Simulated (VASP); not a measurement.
A run of VASP 6.6.1 is set up as follows.

POSCAR

```
NbH
1.0
    1.8453665700     -2.3932005300      0.0000000000
    1.8453665700      2.3932005300      0.0000000000
    0.0000000000      0.0000000000      4.8042291500
Nb H
2 2
Direct
    0.7500000000      0.2500000000      0.2688388800
    0.2500000000      0.7500000000      0.7311611200
    0.1550000000      0.1550000000      0.0000000000
    0.8450000000      0.8450000000      0.0000000000
```

File INCAR.step1:

```
  ALGO = Normal
  EDIFF = 1E-4
  ENCUT = 520
  GGA = PE
  ISMEAR = -1
  LASPH = T
  LCHARG = F
  LREAL = F
  LWAVE = T
  NBANDS = 22
  NELM = 100
  PREC = Accurate
  SIGMA = 0.05
```

Contents of INCAR.step2:

```
  ALGO = Normal
  EDIFF = 1E-8
  ENCUT = 520
  ISIF = 2
  ISMEAR = -1
  ISTART = 1
  LASPH = T
  LCHARG = F
  LEFG = T
  LMIXTAU = T
  LREAL = F
  LWAVE = F
  METAGGA = R2SCAN
  NBANDS = 22
  NELM = 100
  PREC = Accurate
  SIGMA = 0.05
```

Contents of KPOINTS:

```
k-points
0
Gamma
  8 8 5
```

Potentials or basis: VASP PAW PBE potentials, release 64 (Nb_sv, H).

Run with:

```bash
$ cat potpaw_PBE.64/Nb_sv/POTCAR potpaw_PBE.64/H/POTCAR > POTCAR
$ cp INCAR.step1 INCAR
$ mpirun -np 1 vasp_std > vasp.out
$ cp INCAR.step2 INCAR
$ mpirun -np 1 vasp_std > vasp.out
```

What does it give for the band gap on the k mesh?

Zero (bands 14 and 15 overlap by 2.88 eV).

Predict the pressure.

-0.4 GPa.

What does it give for the largest force?

2.394 eV/Å.

Stress tensor (GPa, compression positive):
```
-3.75  0.00  0.00
 0.00  1.76  8.67
 0.00  8.67  0.85
```

Caveat: the cell differs from its parent crystal (shortest bond scaled by 0.62); the stress differs along the axes, from -4 to 2 GPa; without QUAD_EFG the Cq values of the log hold for a quadrupole moment of 1 mb, not for the nuclei; the PAW data sets were made with another functional, which shifts forces and pressure a little.

Cost: a run of the VASP calculation behind this (4 atoms in its input) took 5.6 min of wall time on one MPI rank of AMD EPYC 7R13 (Zen 3). The host was shared, so the time is rough.
